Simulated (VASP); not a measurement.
# SiO2 (P4_12_12) in VASP: further runs

The runs below take SiO2 through electric field gradients, with PBE, r2SCAN.

All numbers are computed with VASP 6.6.1; they aren't measurements. Logs are shortened: lines on timing, memory, paths and dates and some standing lists are left out, and cuts for length are marked.

### 1 The cell of the first run

Symmetry: P4_12_12, No. 92, tetragonal system. The conventional cell has a = 4.971 Å, b = 4.971 Å, c = 6.928 Å, α = 90.00°, β = 90.00°, γ = 90.00°. Si (site symmetry 2) has 4 O at 1.60 to 1.61 Å within 2.1 Å. O (site symmetry 1) has 2 Si at 1.60 to 1.61 Å within 2.1 Å.

### 2 Electric field gradients, PBE

INCAR reads:

```
SYSTEM = SiO2
PREC = Accurate
ENCUT = 520
EDIFF = 1E-8
ISMEAR = -1
SIGMA = 0.02
LREAL = .FALSE.
LASPH = .TRUE.
NELM = 80
ALGO = Normal
ISIF = 2
LWAVE = .FALSE.
LCHARG = .FALSE.
GGA = PE
LEFG = .TRUE.
NBANDS = 44
```

KPOINTS reads:

```
Automatic mesh
0
G
  5 5 4
  0 0 0
```

POSCAR reads:

```
SiO2
1.0
    4.9709000000      0.0000000000      0.0000000000
    0.0000000000      4.9709000000      0.0000000000
    0.0000000000      0.0000000000      6.9278000000
Si O
4 8
Direct
    0.3005000000      0.3005000000      0.0000000000
    0.1995000000      0.8005000000      0.2500000000
    0.6995000000      0.6995000000      0.5000000000
    0.8005000000      0.1995000000      0.7500000000
    0.2392000000      0.1037000000      0.1786000000
    0.3963000000      0.7392000000      0.4286000000
    0.7608000000      0.8963000000      0.6786000000
    0.6037000000      0.2608000000      0.9286000000
    0.7392000000      0.3963000000      0.5714000000
    0.8963000000      0.7608000000      0.3214000000
    0.2608000000      0.6037000000      0.0714000000
    0.1037000000      0.2392000000      0.8214000000
```

Potentials or basis: VASP PAW PBE potentials, release 64 (Si, O).

Command:

```console
cat potpaw_PBE.64/Si/POTCAR potpaw_PBE.64/O/POTCAR > POTCAR
mpirun -np 1 vasp_std > vasp.out
```

OUTCAR:

```text
SYSTEM = SiO2
   PREC = Accurate
   ENCUT = 520
   EDIFF = 1E-8
   ISMEAR = -1
   LREAL = .FALSE.
   LASPH = .TRUE.
   NELM = 80
   ISIF = 2
   GGA = PE

 ion  position               nearest neighbor table
   1  0.300  0.300  0.000-   8 1.60  11 1.60   5 1.61  12 1.61   2 3.07   4 3.07   2 3.07   4 3.07

   2  0.200  0.800  0.250-   5 1.60  10 1.60   6 1.61  11 1.61   1 3.07   3 3.07   1 3.07   3 3.07

   3  0.700  0.700  0.500-   6 1.60   9 1.60   7 1.61  10 1.61   2 3.07   4 3.07   4 3.07   2 3.07

   4  0.800  0.200  0.750-   7 1.60  12 1.60   9 1.61   8 1.61   1 3.07   3 3.07   3 3.07   1 3.07

   5  0.239  0.104  0.179-   2 1.60   1 1.61
   6  0.396  0.739  0.429-   3 1.60   2 1.61
   7  0.761  0.896  0.679-   4 1.60   3 1.61
   8  0.604  0.261  0.929-   1 1.60   4 1.61
   9  0.739  0.396  0.571-   3 1.60   4 1.61
  10  0.896  0.761  0.321-   2 1.60   3 1.61
  11  0.261  0.604  0.071-   1 1.60   2 1.61
  12  0.104  0.239  0.821-   4 1.60   1 1.61

  LATTYP: Found a simple tetragonal cell.
 ALAT       =     4.9709000000
 C/A-ratio  =     1.3936711662

  Lattice vectors:

 A1 = (   4.9709000000,   0.0000000000,   0.0000000000)
 A2 = (   0.0000000000,   4.9709000000,   0.0000000000)
 A3 = (   0.0000000000,   0.0000000000,   6.9278000000)

Analysis of symmetry for initial positions (statically):
=====================================================================
 Subroutine PRICEL returns:
 Original cell was already a primitive cell.

 Routine SETGRP: Setting up the symmetry group for a
 simple tetragonal supercell.

 Subroutine GETGRP returns: Found  8 space group operations
 (whereof  2 operations were pure point group operations)
 out of a pool of 16 trial point group operations.

The static configuration has the point symmetry C_2 .
 The point group associated with its full space group is D_4 .

Analysis of symmetry for dynamics (positions and initial velocities):
=====================================================================
 Subroutine PRICEL returns:
 Original cell was already a primitive cell.

 Routine SETGRP: Setting up the symmetry group for a
 simple tetragonal supercell.

 Subroutine GETGRP returns: Found  8 space group operations
 (whereof  2 operations were pure point group operations)
 out of a pool of 16 trial point group operations.

The dynamic configuration has the point symmetry C_2 .
 The point group associated with its full space group is D_4 .

 Subroutine INISYM returns: Found  8 space group operations
 (whereof  2 operations are pure point group operations),
 and found     1 'primitive' translations

----------------------------------------------------------------------------------------

                                     Primitive cell

  volume of cell :     171.1849

  direct lattice vectors                    reciprocal lattice vectors
     4.970900000  0.000000000  0.000000000     0.201170814  0.000000000  0.000000000
     0.000000000  4.970900000  0.000000000     0.000000000  0.201170814  0.000000000
     0.000000000  0.000000000  6.927800000     0.000000000  0.000000000  0.144345968

  length of vectors
     4.970900000  4.970900000  6.927800000     0.201170814  0.201170814  0.144345968

  position of ions in fractional coordinates (direct lattice)
     0.300500000  0.300500000  0.000000000
     0.199500000  0.800500000  0.250000000
     0.699500000  0.699500000  0.500000000
     0.800500000  0.199500000  0.750000000
     0.239200000  0.103700000  0.178600000
     0.396300000  0.739200000  0.428600000
     0.760800000  0.896300000  0.678600000
     0.603700000  0.260800000  0.928600000
     0.739200000  0.396300000  0.571400000
     0.896300000  0.760800000  0.321400000
     0.260800000  0.603700000  0.071400000
     0.103700000  0.239200000  0.821400000

  ion indices of the primitive-cell ions
   primitive index   ion index
[... 99 lines left out ...]
  Fermi-wavevector in a.u.,A,eV,Ry     =   1.179360  2.228667 18.924204  1.390890
  Thomas-Fermi vector in A             =   2.315672
   LORBIT       =      0    0 simple, 1 ext, 2 COOP (PROOUT), +10 PAW based schemes
   GGA     = PE    functional components
   LHFCALC =     F    Hartree Fock is set to
   AEXX    =    0.0000 exact exchange contribution
   IVDW    =     0    specifies the selected vdW correction
   LEPSILON=     F    determine dielectric tensor
   LRPA    =     F    only Hartree local field effects (RPA)
 non-spin polarized calculation
  energy-cutoff  :      520.00
  volume of cell :      171.18
 maximum number of plane-waves:      4634
 NGX is ok and might be reduce to    40

 number of electron      63.9999985 magnetization

 Free energy of the ion-electron system (eV)
  ---------------------------------------------------
  ext. energy  EPLUGINS =         0.00000000
  ---------------------------------------------------
  free energy    TOTEN  =       -94.73819035 eV

  energy without entropy =      -94.73819035  energy(sigma->0) =      -94.73819035

 E-fermi :   0.6468     XC(G=0):  -8.4167

 val. band max:        0.1586947382   @ k =   0.0000   0.0000   0.0000
 cond. band min:       5.9604858995   @ k =   0.0000   0.0000   0.0000
 fundamental gap:      5.8017911613
 Fermi energy:         0.6468407854

 k-point     1 :       0.0000    0.0000    0.0000
  band No.  band energies     occupation
      1     -19.3933      2.00000
      2     -18.4760      2.00000
      3     -18.4760      2.00000
      4     -17.2853      2.00000
      5     -17.2464      2.00000
      6     -17.2384      2.00000
[... 835 lines left out ...]
     43      11.1118      0.00000
     44      11.1118      0.00000

------------------------ aborting loop because EDIFF is reached ----------------------------------------

  FORCE on cell =-STRESS in cart. coord.  units (eV):
  Direction    XX          YY          ZZ          XY          YZ          ZX
  --------------------------------------------------------------------------------------
  -------------------------------------------------------------------------------------
  Total        8.7062624      8.7062624      7.9060616      0.0000000      0.0000000      0.0000000
  in kB       81.4848628     81.4848628     73.9955122      0.0000000      0.0000000      0.0000000
  external PRESSURE =      78.9884126 kB  Pullay stress =       0.0000000 kB

 VOLUME and BASIS-vectors are now :
 -----------------------------------------------------------------------------
  energy-cutoff  :      520.00
  volume of cell :      171.18
      direct lattice vectors                 reciprocal lattice vectors
     4.970900000  0.000000000  0.000000000     0.201170814  0.000000000  0.000000000
     0.000000000  4.970900000  0.000000000     0.000000000  0.201170814  0.000000000
     0.000000000  0.000000000  6.927800000     0.000000000  0.000000000  0.144345968

 POSITION                                       TOTAL-FORCE (eV/Angst)
 -----------------------------------------------------------------------------------
      1.49376      1.49376      0.00000        -0.161019     -0.161019      0.000000
      0.99169      3.97921      1.73195         0.161019     -0.161019      0.000000
      3.47714      3.47714      3.46390         0.161019      0.161019      0.000000
      3.97921      0.99169      5.19585        -0.161019      0.161019      0.000000
      1.18904      0.51548      1.23731        -0.020894      0.415132      0.275693
      1.96997      3.67449      2.96926        -0.415132     -0.020894      0.275693
      3.78186      4.45542      4.70121         0.020894     -0.415132      0.275693
      3.00093      1.29641      6.43316         0.415132      0.020894      0.275693
      3.67449      1.96997      3.95854        -0.020894     -0.415132     -0.275693
      4.45542      3.78186      2.22659        -0.415132      0.020894     -0.275693
      1.29641      3.00093      0.49464         0.020894      0.415132     -0.275693
      0.51548      1.18904      5.69049         0.415132     -0.020894     -0.275693
 -----------------------------------------------------------------------------------
    total drift:                                0.000000     -0.000000      0.000000

  FREE ENERGIE OF THE ION-ELECTRON SYSTEM (eV)
  ---------------------------------------------------
  free  energy   TOTEN  =       -94.7381903484 eV

  energy  without entropy=      -94.7381903484  energy(sigma->0) =      -94.73819035

 Electric field gradients (V/A^2)
---------------------------------------------------------------------
 ion       V_xx      V_yy      V_zz      V_xy      V_xz      V_yz
---------------------------------------------------------------------
   1      -0.899    -0.899     1.799     1.087     3.815    -3.815
   2      -0.899    -0.899     1.799    -1.087     3.815     3.815
   3      -0.899    -0.899     1.799     1.087    -3.815     3.815
   4      -0.899    -0.899     1.799    -1.087    -3.815    -3.815
   5     -45.636    42.623     3.013    17.802   -13.159   -56.330
   6      42.623   -45.636     3.013   -17.802    56.330   -13.159
   7     -45.636    42.623     3.013    17.802    13.159    56.330
   8      42.623   -45.636     3.013   -17.802   -56.330    13.159
   9     -45.636    42.623     3.013   -17.802    13.159   -56.330
  10      42.623   -45.636     3.013    17.802   -56.330   -13.159
  11     -45.636    42.623     3.013   -17.802   -13.159    56.330
  12      42.623   -45.636     3.013    17.802    56.330    13.159
---------------------------------------------------------------------

 Electric field gradients after diagonalization (V/A^2)
 (convention: |V_zz| > |V_xx| > |V_yy|)
----------------------------------------------------------------------
 ion       V_xx      V_yy      V_zz     asymmetry (V_yy - V_xx)/ V_zz
----------------------------------------------------------------------
   1       5.623     0.188    -5.811       0.935
   2       5.623     0.188    -5.811       0.935
   3       5.623     0.188    -5.811       0.935
   4       5.623     0.188    -5.811       0.935
   5     -49.367   -36.876    86.243       0.145
   6     -49.367   -36.876    86.243       0.145
   7     -49.367   -36.876    86.243       0.145
   8     -49.367   -36.876    86.243       0.145
   9     -49.367   -36.876    86.243       0.145
  10     -49.367   -36.876    86.243       0.145
  11     -49.367   -36.876    86.243       0.145
  12     -49.367   -36.876    86.243       0.145
----------------------------------------------------------------------

           NMR quadrupolar parameters

 Cq : quadrupolar parameter    Cq=e*Q*V_zz/h
 eta: asymmetry parameters     (V_yy - V_xx)/ V_zz
 Q  : nuclear electric quadrupole moment in mb (millibarn)
----------------------------------------------------------------------
 ion       Cq(MHz)       eta       Q (mb)
----------------------------------------------------------------------
   1      -0.014       0.935       1.000
   2      -0.014       0.935       1.000
   3      -0.014       0.935       1.000
   4      -0.014       0.935       1.000
   5       0.209       0.145       1.000
   6       0.209       0.145       1.000
   7       0.209       0.145       1.000
   8       0.209       0.145       1.000
   9       0.209       0.145       1.000
  10       0.209       0.145       1.000
  11       0.209       0.145       1.000
  12       0.209       0.145       1.000
----------------------------------------------------------------------
```

Wall time 2.6 min (1 thread of Intel Xeon Platinum 8488C (Sapphire Rapids), shared host); peak memory 0.31 GiB.

Results:

```yaml
Free_energy: -94.7382 eV
Pressure: 7.9 GPa
Largest_force: 0.499 eV/Å
Band_gap_on_the_k_mesh: 5.80 eV
Largest_electric_field_gradient_by_atom: Si -5.8; O +86.2 V/Å²
```

Forces in eV/Å, atoms in the order of the input:
```
Si  -0.161 -0.161  0.000
Si   0.161 -0.161  0.000
Si   0.161  0.161  0.000
Si  -0.161  0.161  0.000
O   -0.021  0.415  0.276
O   -0.415 -0.021  0.276
O    0.021 -0.415  0.276
O    0.415  0.021  0.276
O   -0.021 -0.415 -0.276
O   -0.415  0.021 -0.276
O    0.021  0.415 -0.276
O    0.415 -0.021 -0.276
```

Electric field gradients, principal values (V/Å²):
```csv
atom,least,middle,greatest (by size)
1 Si,0.188,5.623,-5.811
2 Si,0.188,5.623,-5.811
3 Si,0.188,5.623,-5.811
4 Si,0.188,5.623,-5.811
5 O,-36.876,-49.367,86.243
6 O,-36.876,-49.367,86.243
7 O,-36.876,-49.367,86.243
8 O,-36.876,-49.367,86.243
9 O,-36.876,-49.367,86.243
10 O,-36.876,-49.367,86.243
11 O,-36.876,-49.367,86.243
12 O,-36.876,-49.367,86.243
```

Caveat: the cell stands under pressure; without QUAD_EFG the Cq values of the log hold for a quadrupole moment of 1 mb, not for the nuclei. A k mesh can miss the band edges.

(Continued in part 2 of 2.)
